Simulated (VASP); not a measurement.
Wanted: the native input for a VASP 6.6.1 run.

```
Task                   : single point
Functional             : PBE
Potentials or basis    : VASP PAW PBE potentials, release 64 (Ti_sv, O)
Cutoff                 : 600 eV
k mesh                 : 10 × 10 × 10
Occupations            : gaussian, width 0.02 eV
Spin                   : no spin polarisation
Dipole correction      : no
Further INCAR settings : ALGO = Normal; EDIFF = 1e-06; NBANDS = 33
```

The structure of TiO2 lies in POSCAR:

```
TiO2
1.0
   -1.9228739644      1.9228739644      5.0145826852
    1.9228739644     -1.9228739644      5.0145826852
    1.9228739644      1.9228739644     -5.0145826852
Ti O
2 4
Direct
    0.0000000000      0.0000000000      0.0000000000
    0.7500000000      0.2500000000      0.5000000000
    0.2027498938      0.2027498938      0.0000000000
    0.9527498938      0.4527498938      0.5000000000
    0.5472501062      0.0472501062      0.5000000000
    0.7972501062      0.7972501062      0.0000000000
```

One way to write it, as run:

INCAR

```
SYSTEM = TiO2
  PREC = Accurate
  ENCUT = 600
  EDIFF = 1E-6
  ISMEAR = 0
  SIGMA = 0.02
  LREAL = .False.
  LASPH = .True.
  NELM = 120
  ALGO = Normal
  ISIF = 2
  LWAVE = .False.
  LCHARG = .False.
  GGA = PE
  NBANDS = 33
  GGA_COMPAT = .False.
```

KPOINTS

```
regular mesh
0
Gamma
  10 10 10
  0 0 0
```

Potentials or basis: VASP PAW PBE potentials, release 64 (Ti_sv, O).

Launch:

```sh
$ cat potpaw_PBE.64/Ti_sv/POTCAR potpaw_PBE.64/O/POTCAR > POTCAR
$ mpirun -np 1 vasp_std > vasp.out
```

Results of the run:

```
Pressure               : -8.8 GPa
Largest force          : 0.021 eV/Å
Band gap on the k mesh : 2.10 eV (least direct gap 2.31 eV)
```

Caveat: the cell stands under tension.

It took 7.8 min on 1 thread of Oxide Virtual Turin-like Processor (shared host), peak memory 0.45 GiB.
